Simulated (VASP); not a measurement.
Input of a VASP 6.6.1 run:

INCAR

```
ALGO     = Normal         # electronic algorithm
EDIFF    = 1E-6           # SCF threshold, eV
ENCUT    = 600            # plane-wave cutoff, eV
GGA      = PE             # functional
GGA_COMPAT= False        
ISIF     = 2              # what is computed and relaxed
ISMEAR   = 0              # smearing method
ISPIN    = 2              # spin polarisation
LASPH    = True           # aspherical terms in the spheres
LCHARG   = False          # write CHGCAR
LORBIT   = 11             # projections on sites
LREAL    = False          # projectors in reciprocal space
LWAVE    = False          # write WAVECAR
MAGMOM   = 0 0 0 1        # initial moments
NBANDS   = 19             # bands
NELM     = 200            # most SCF steps
PREC     = Accurate       # precision mode
SIGMA    = 0.1            # smearing width, eV
```

KPOINTS

```
k-points
0
Gamma
  6 6 6
```

File POSCAR:

```
Al3N
1.0
    0.0000000000      3.1000280203      3.1000280203
    3.1000280203      0.0000000000      3.1000280203
    3.1000280203      3.1000280203      0.0000000000
Al N
3 1
Direct
    0.5000000000      0.5000000000      0.5000000000
    0.2500000000      0.2500000000      0.2500000000
    0.7500000000      0.7500000000      0.7500000000
    0.0000000000      0.0000000000      0.0000000000
```

Potentials or basis: VASP PAW PBE potentials, release 64 (Al, N).

The run is started by

```sh
$ cat potpaw_PBE.64/Al/POTCAR potpaw_PBE.64/N/POTCAR > POTCAR
$ mpirun -np 1 vasp_std > vasp.out
```

Predict the pressure.

-2.4 GPa.

Estimate the site moments.

Al +0.01; N +0.26 μB.

Estimate the net moment.

0.41 μB per cell.

Caveat: a moment this small can come from the mesh or the smearing.

Time and hardware: the PBE single point behind this (4 atoms in its input) took 65 s (wall time) on one MPI rank of Intel Xeon 8481C. The host was shared, so the time is rough.
